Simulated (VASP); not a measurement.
**Al2V3N5: density of states with PBE**

Crystal: Al2V3N5.

```xyz
10
Lattice="2.7805 0.0000 0.0000 -1.3903 2.4080 0.0000 0.0000 0.0000 13.0375" Properties=species:S:1:pos:R:3 pbc="T T T"
Al    1.3903    0.8027   11.7494
Al    1.3903    0.8027    1.2881
V     1.3903    0.8027    9.1489
V     1.3903    0.8027    3.8886
V     1.3903    0.8027    6.5187
N     0.0000    1.6053   10.4680
N     0.0000    1.6053    0.0000
N     0.0000    1.6053    2.5695
N     0.0000    1.6053    5.2019
N     0.0000    1.6053    7.8356
```

```
Program                 : VASP 6.6.1
Task                    : density of states
Functional              : PBE
Potentials or basis     : VASP PAW PBE potentials, release 64 (Al, V_sv, N)
Cutoff                  : 520 eV
k mesh                  : 18 × 18 × 4
Occupations             : gaussian, width 0.1 eV
Spin                    : no spin polarisation
Dipole correction       : no
k mesh for the DOS      : 27 × 27 × 6
Occupations for the DOS : tetrahedron
Further INCAR settings  : ALGO = Normal; EDIFF = 1e-06
```

The valence electrons inside the program's atomic spheres are Al 0.73; V 11.70; N 3.78, 3.82, 3.73.

Levels at points of the mesh, in eV from the Fermi level:
| k point | band 31 | band 32 | band 33 | band 34 | band 35 | band 36 | band 37 | band 38 | band 39 | band 40 |
| --- | --- | --- | --- | --- | --- | --- | --- | --- | --- | --- |
| (0.00, 0.00, 0.00) | -1.78 | -1.46 | -1.46 | -0.01 | -0.01 | 0.22 | 0.76 | 0.76 | 1.44 | 2.02 |
| (0.00, 0.00, 0.50) | -1.46 | -1.46 | -1.12 | -0.02 | -0.01 | -0.01 | 0.77 | 0.77 | 1.53 | 1.97 |

Run time: 8.8 min on 1 thread of Intel(R) Xeon(R) 6975P-C (Granite Rapids), with other jobs on the host, peak memory 0.87 GiB.

Caveat: the run has no spin polarisation.
